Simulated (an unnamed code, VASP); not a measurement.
**Two plane-wave programs on Te**

INCAR

```
SYSTEM = Te
ALGO = Normal
EDIFF = 1E-6
ENCUT = 520
GGA = PE
ISIF = 2
ISMEAR = -1
LASPH = .True.
LCHARG = .True.
LELF = .True.
LREAL = .False.
LVHAR = .True.
LWAVE = .False.
NBANDS = 13
NELM = 100
PREC = Accurate
SIGMA = 0.08
```

File KPOINTS:

```
k-points
0
Gamma
  15 15 15
  0 0 0
```

File POSCAR:

```
Te
1.0
   -2.8606455155      2.8606455155      1.4746472210
    2.8606455155     -2.8606455155      1.4746472210
    2.8606455155      2.8606455155     -1.4746472210
Te
2
Direct
   -0.3750000000     -0.1250000000     -0.2500000000
    0.3750000000      0.1250000000      0.2500000000
```

Input for the unnamed code:

```yaml
crystal:
  lattice:
    - [-2.8606455155, 2.8606455155, 1.474647221]
    - [2.8606455155, -2.8606455155, 1.474647221]
    - [2.8606455155, 2.8606455155, -1.474647221]
  atoms:
    - { symbol: Te, position: [-0.375, -0.125, -0.25] }
    - { symbol: Te, position: [0.375, 0.125, 0.25] }
kpoints:
  mp_grid: { grid: [15, 15, 15] }
scf:
  occupations: { method: fermi_dirac, width: 0.08 }
hamiltonian:
  xc: pbe
  pseudopotentials: { kind: paw }
output:
  forces: true
  stress: true
  eigenvalues: true
  populations: true
```

Change from the starting cell: volume scaled by 0.75, PAW files.

Alike in both runs: task single point; functional PBE; k mesh 15 × 15 × 15; occupations fermi-dirac, width 0.08 eV; no spin polarisation.

```csv
,VASP,unnamed code
version,VASP 6.6.1,unnamed code
potentials or method,"VASP PAW PBE potentials, release 64 (Te)","PAW with the unnamed code's default frozen-core files, scalar-relativistic"
plane-wave cutoff (eV),520,420
valence electrons in the cell,12,32
```

VASP gave:

- pressure (GPa): 25.3
- traceless stress, the component that is largest in VASP (GPa): 0.15

**Question.** What did the unnamed code give for the same quantities?

**Answer.** Pressure (GPa): 25.2; traceless stress, the component that is largest in VASP (GPa): 0.14.

The functional is the same, so the differences come from potentials, cutoffs and numerics. VASP's potentials hold 12 valence electrons a cell and the unnamed code's 32, so a difference there can come from the potentials and not from the codes.

Spin-orbit coupling is off throughout.

Time and hardware:

- unnamed code: 22 s of wall time on 1 thread of an Arm Neoverse V1, started by `dft run input.yaml --threads 1 --pin off --max-ram 2048MiB --backend cpu --events-out ev --progress --plain --runs-dir out`.

Each run was timed once on a host shared with other jobs, which can slow it. A time includes anything else that the run computed. The unnamed code was a development build. These times show the scale of the cost.
